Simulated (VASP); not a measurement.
# Al in VASP: single point with PBE+D3(BJ)

Aim: the single point of Al with PBE+D3(BJ).

All numbers are computed with VASP 6.6.1; they aren't measurements. Logs are shortened: lines on timing, memory, paths and dates and some standing lists are left out, and cuts for length are marked.

**1. The cell of the first run**

The cell holds a slab with vacuum, 4 atoms: a = 2.902 Å, b = 2.902 Å, c = 28.430 Å, α = 90.00°, β = 90.00°, γ = 120.00°.

**2. Single point, PBE+D3(BJ)**

INCAR reads:

```
SYSTEM = Al
ALGO = Normal ; DIPOL = 0.5 0.5 0.656
EDIFF = 1E-6 ; ENCUT = 400
GGA = PE ; GGA_COMPAT = .False.
IDIPOL = 3 ; ISIF = 2
ISMEAR = 1 ; IVDW = 12
LASPH = .True. ; LCHARG = .False.
LDIPOL = .True. ; LREAL = .False.
LWAVE = .False. ; NBANDS = 14
NELM = 120 ; NELMDL = -8
PREC = Accurate ; SIGMA = 0.1
```

KPOINTS reads:

```
k-points
0
Gamma
  15 15 1
  0 0 0
```

POSCAR reads:

```
Al
1.0
    1.4511908816      2.5135363384      0.0000000000
   -2.9023817632      0.0000000000      0.0000000000
    0.0000000000      0.0000000000     28.4300269830
Al
4
Direct
    0.3333333333      0.6666666667      0.5378067612
    0.0000000000      1.0000000000      0.6168267643
    0.6666666667      0.3333333333      0.6944835725
    0.3333333333      0.6666666667      0.7745753008
```

Potentials or basis: VASP PAW PBE potentials, release 64 (Al).

Started as:

```sh
cat potpaw_PBE.64/Al/POTCAR > POTCAR
mpirun -np 1 vasp_std > vasp.out
```

OUTCAR:

```text
SYSTEM = Al
   EDIFF = 1E-6
   ENCUT = 400
   GGA = PE
   ISIF = 2
   ISMEAR = 1
   IVDW = 12
   LASPH = .True.
   LREAL = .False.
   NELM = 120
   NELMDL = -8
   PREC = Accurate
 IVDW          = 12

 ion  position               nearest neighbor table
   1  0.333  0.667  0.538-   2 2.80   2 2.80   2 2.80
   2  0.000  0.000  0.617-   3 2.77   3 2.77   3 2.77   1 2.80   1 2.80   1 2.80
   3  0.667  0.333  0.694-   2 2.77   2 2.77   2 2.77   4 2.83   4 2.83   4 2.83
   4  0.333  0.667  0.775-   3 2.83   3 2.83   3 2.83

  LATTYP: Found a hexagonal cell.
 ALAT       =     2.9023817632
 C/A-ratio  =     9.7954126310

  Lattice vectors:

 A1 = (   1.4511908816,   2.5135363384,   0.0000000000)
 A2 = (  -2.9023817632,   0.0000000000,   0.0000000000)
 A3 = (   0.0000000000,   0.0000000000,  28.4300269830)

Analysis of symmetry for initial positions (statically):
=====================================================================
 Subroutine PRICEL returns:
 Original cell was already a primitive cell.

 Routine SETGRP: Setting up the symmetry group for a
 hexagonal supercell.

 Subroutine GETGRP returns: Found  6 space group operations
 (whereof  6 operations were pure point group operations)
 out of a pool of 24 trial point group operations.

The static configuration has the point symmetry C_3v.

Analysis of symmetry for dynamics (positions and initial velocities):
=====================================================================
 Subroutine PRICEL returns:
 Original cell was already a primitive cell.

 Routine SETGRP: Setting up the symmetry group for a
 hexagonal supercell.

 Subroutine GETGRP returns: Found  6 space group operations
 (whereof  6 operations were pure point group operations)
 out of a pool of 24 trial point group operations.

The dynamic configuration has the point symmetry C_3v.

 Subroutine INISYM returns: Found  6 space group operations
 (whereof  6 operations are pure point group operations),
 and found     1 'primitive' translations

----------------------------------------------------------------------------------------

                                     Primitive cell

  volume of cell :     207.4039

  direct lattice vectors                    reciprocal lattice vectors
     1.451190882  2.513536338  0.000000000     0.000000000  0.397845850  0.000000000
    -2.902381763  0.000000000  0.000000000    -0.344544613  0.198922925  0.000000000
     0.000000000  0.000000000 28.430026983     0.000000000  0.000000000  0.035174078

  length of vectors
     2.902381763  2.902381763 28.430026983     0.397845850  0.397845850  0.035174078

  position of ions in fractional coordinates (direct lattice)
     0.333333333  0.666666667  0.537806761
     0.000000000  0.000000000  0.616826764
     0.666666667  0.333333333  0.694483572
     0.333333333  0.666666667  0.774575301

  ion indices of the primitive-cell ions
   primitive index   ion index
                 1           1
                 2           2
                 3           3
                 4           4

----------------------------------------------------------------------------------------

 KPOINTS: k-points

Automatic generation of k-mesh.
 Grid dimensions read from file:
 generate k-points for:   15   15    1

 Generating k-lattice:

  Cartesian coordinates                     Fractional coordinates (reciprocal lattice)
     0.000000000  0.026523057  0.000000000     0.066666667  0.000000000  0.000000000
    -0.022969641  0.013261528  0.000000000     0.000000000  0.066666667  0.000000000
     0.000000000  0.000000000  0.035174078     0.000000000  0.000000000  1.000000000

  Length of vectors
     0.026523057  0.026523057  0.035174078

  Shift w.r.t. Gamma in fractional coordinates (k-lattice)
     0.000000000  0.000000000  0.000000000

 Subroutine IBZKPT returns following result:
 ===========================================

 Found     27 irreducible k-points:

 Following reciprocal coordinates:
            Coordinates               Weight
  0.000000  0.000000  0.000000      1.000000
  0.066667  0.000000  0.000000      6.000000
  0.133333  0.000000  0.000000      6.000000
  0.200000  0.000000  0.000000      6.000000
  0.266667  0.000000  0.000000      6.000000
  0.333333  0.000000  0.000000      6.000000
[... 16 lines left out ...]
  0.333333  0.200000  0.000000     12.000000
  0.400000  0.200000  0.000000      6.000000
 [... further k-points ...]
   k-points           NKPTS =     27   k-points in BZ     NKDIM =     27   number of bands    NBANDS=     14
   number of dos      NEDOS =    301   number of ions     NIONS =      4
   total plane-waves  NPLWV =  76800
   dimension x,y,z NGX =    20 NGY =   20 NGZ =  192
   dimension x,y,z NGXF=    40 NGYF=   40 NGZF=  384
   ions per type =               4
   NGX,Y,Z   is equivalent  to a cutoff of  11.46, 11.46, 11.23 a.u.
   NGXF,Y,Z  is equivalent  to a cutoff of  22.91, 22.91, 22.45 a.u.
 SYSTEM =  Al
   PREC   = accura    normal or accurate (medium, high low for compatibility)
   ISTART =      0    job   : 0-new  1-cont  2-samecut
   ICHARG =      2    charge: 1-file 2-atom 10-const
   ISPIN  =      1    spin polarized calculation?
   LNONCOLLINEAR =      F non collinear calculations
   LSORBIT =      F    spin-orbit coupling
   LASPH  =      T    aspherical Exc in radial PAW
   ENCUT  =  400.0 eV  29.40 Ry    5.42 a.u.   4.73  4.73 46.36*2*pi/ulx,y,z
   NELM   =    120;   NELMIN=  2; NELMDL= -8     # of ELM steps
   EDIFF  = 0.1E-05   stopping-criterion for ELM
   LREAL  =      F    real-space projection
   EDIFFG = 0.1E-04   stopping-criterion for IOM
   NSW    =      0    number of steps for IOM
   IBRION =     -1    ionic relax: 0-MD 1-quasi-New 2-CG
   NFREE  =      0    steps in history (QN), initial steepest desc. (CG)
   ISIF   =      2    stress and relaxation
   ISYM   =      2    0-nonsym 1-usesym 2-fastsym
   POTIM  = 0.5000    time-step for ionic-motion
   TEBEG  =    0.0;   TEEND  =   0.0 temperature during run
   PSTRESS=    0.0 pullay stress
   NELECT =      12.0000    total number of electrons
   NUPDOWN=      -1.0000    fix difference up-down
   EMIN   =  10.00;   EMAX   =-10.00  energy-range for DOS
   EFERMI =   0.00;   METHOD = LEGACY
   ISMEAR =     1;   SIGMA  =   0.10  broadening in eV -4-tet -1-fermi 0-gaus
   EFERMI_NEDOS =   21; number of points for ismear=-14 and -15
   IALGO  =     38    algorithm
   IMIX   =      4    mixing-type and parameters
     AMIX     =   0.40;   BMIX     =  1.00
     AMIX_MAG =   1.60;   BMIX_MAG =  1.00
  volume/ion in A,a.u.               =      51.85       349.91
  Fermi-wavevector in a.u.,A,eV,Ry     =   0.633183  1.196543  5.454866  0.400921
  Thomas-Fermi vector in A             =   1.696753
   LORBIT       =      0    0 simple, 1 ext, 2 COOP (PROOUT), +10 PAW based schemes
   GGA     = PE    functional components
   LHFCALC =     F    Hartree Fock is set to
   AEXX    =    0.0000 exact exchange contribution
   IVDW    =    12    specifies the selected vdW correction
   LEPSILON=     F    determine dielectric tensor
   LRPA    =     F    only Hartree local field effects (RPA)
 non-spin polarized calculation
 Methfessel and Paxton  Order N= 1 SIGMA  =   0.10
  energy-cutoff  :      400.00
  volume of cell :      207.40
 maximum number of plane-waves:      3813
 NGX is ok and might be reduce to    20

 dipolmoment           0.000000      0.000000      0.000975 electrons x Angstroem

 number of electron      12.0000000 magnetization

 dipolmoment           0.000000      0.000000     -0.000643 electrons x Angstroem

 Free energy of the ion-electron system (eV)
  ---------------------------------------------------
  ext. energy  EPLUGINS =         0.00000000
  ---------------------------------------------------
  free energy    TOTEN  =       -14.16872363 eV

  energy without entropy =      -14.16698716  energy(sigma->0) =      -14.16814481

 E-fermi :  -0.0781     XC(G=0):  -3.8949

 val. band max:       -0.0893879358   @ k =   0.2667   0.2000   0.0000
 cond. band min:      -0.0278307238   @ k =   0.0667   0.0000   0.0000
 fundamental gap:      0.0615572120
 Fermi energy:        -0.0780961969

 k-point     1 :       0.0000    0.0000    0.0000
  band No.  band energies     occupation
      1     -10.9348      2.00000
      2      -9.7348      2.00000
      3      -8.0294      2.00000
      4      -5.5836      2.00000
      5      -3.2136      2.00000
      6      -0.1245      1.69898
      7       2.3279      0.00000
      8       3.5245      0.00000
      9       3.8312      0.00000
     10       4.5296      0.00000
     11       4.6662      0.00000
     12       6.0643      0.00000
     13       6.1642      0.00000
     14       8.0907      0.00000

 k-point     2 :       0.0667    0.0000    0.0000
  band No.  band energies     occupation
      1     -10.8310      2.00000
      2      -9.6316      2.00000
      3      -7.9270      2.00000
      4      -5.4814      2.00000
      5      -3.1164      2.00000
      6      -0.0278      0.25690
      7       2.4250      0.00000
      8       3.6268      0.00000
      9       3.9357      0.00000
     10       4.6299      0.00000
     11       4.7685      0.00000
     12       6.1615      0.00000
     13       6.2570      0.00000
     14       8.0720      0.00000
[... 343 lines left out ...]
      1      -5.9343      2.00000
      2      -4.7698      2.00000
      3      -3.1548      2.00000
      4      -2.9751      2.00000
      5      -1.8220      2.00000
      6      -0.7059      2.00000
      7      -0.1567      1.97270
      8       0.0459     -0.07084
      9       1.1942     -0.00000
     10       1.6618     -0.00000
     11       2.4020      0.00000
     12       2.9811      0.00000
     13       4.4884      0.00000
     14       4.8134      0.00000

 k-point    24 :       0.4000    0.2000    0.0000
  band No.  band energies     occupation
      1      -4.5571      2.00000
      2      -4.5228      2.00000
      3      -3.4148      2.00000
      4      -3.3978      2.00000
      5      -1.9746      2.00000
      6      -1.4052      2.00000
      7      -0.2543      2.03187
      8       0.3581     -0.00000
      9       1.0563     -0.00000
     10       1.4209     -0.00000
     11       2.6754      0.00000
     12       2.9162      0.00000
     13       3.2265      0.00000
     14       5.0828      0.00000

 [... further k-points ...]

------------------------ aborting loop because EDIFF is reached ----------------------------------------

 vacuum level on the upper side and lower side of the slab       (xc-potential included)        -0.186        -0.172

 Edisp (eV)   -1.01037

 E8    (eV) :    -0.4684

  FORCE on cell =-STRESS in cart. coord.  units (eV):
  Direction    XX          YY          ZZ          XY          YZ          ZX
  --------------------------------------------------------------------------------------
  -------------------------------------------------------------------------------------
  Total      -2.38973    -2.38973     0.12347     0.00000     0.00000     0.00000
  in kB     -18.46047   -18.46047     0.95380     0.00000     0.00000     0.00000
  external pressure =      -11.99 kB  Pullay stress =        0.00 kB

 VOLUME and BASIS-vectors are now :
 -----------------------------------------------------------------------------
  energy-cutoff  :      400.00
  volume of cell :      207.40
      direct lattice vectors                 reciprocal lattice vectors
     1.451190882  2.513536338  0.000000000     0.000000000  0.397845850  0.000000000
    -2.902381763  0.000000000  0.000000000    -0.344544613  0.198922925  0.000000000
     0.000000000  0.000000000 28.430026983     0.000000000  0.000000000  0.035174078

 POSITION                                       TOTAL-FORCE (eV/Angst)
 -----------------------------------------------------------------------------------
     -1.45119      0.83785     15.28986        -0.000000     -0.000000     -0.055676
      0.00000      0.00000     17.53640         0.000000      0.000000      0.005724
      0.00000      1.67569     19.74419         0.000000      0.000000      0.094531
     -1.45119      0.83785     22.02120         0.000000      0.000000     -0.044578
 -----------------------------------------------------------------------------------
    total drift:                               -0.000000     -0.000000      0.000011

  FREE ENERGIE OF THE ION-ELECTRON SYSTEM (eV)
  ---------------------------------------------------
  free  energy   TOTEN  =       -15.1790929164 eV

  energy  without entropy=      -15.1773564436  energy(sigma->0) =      -15.17851409

 vacuum level on the upper side and lower side of the slab         3.688         3.702
```

Run time: 1.8 min. Hardware: 1 thread of Intel Xeon (Emerald Rapids), shared host; peak memory 0.27 GiB.

Results:

```yaml
Free_energy: -15.1791 eV
Largest_force: 0.095 eV/Å
Band_gap_on_the_k_mesh: zero (bands 6 and 7 overlap by 1.92 eV)
Dispersion_energy_per_atom: -0.253 eV
```

Forces in eV/Å, atoms in the order of the input:
```
Al   0.000  0.000 -0.056
Al   0.000  0.000  0.006
Al   0.000  0.000  0.095
Al   0.000  0.000 -0.045
```

Levels at points of the mesh, in eV from the Fermi level:
```
           k point  band 3  band 4  band 5  band 6  band 7  band 8  band 9  band 10
(0.00, 0.00, 0.00)   -7.95   -5.51   -3.14   -0.05    2.41    3.60    3.91     4.61
```

The gap in the log of VASP goes by the Fermi energy; the results here count the filled bands.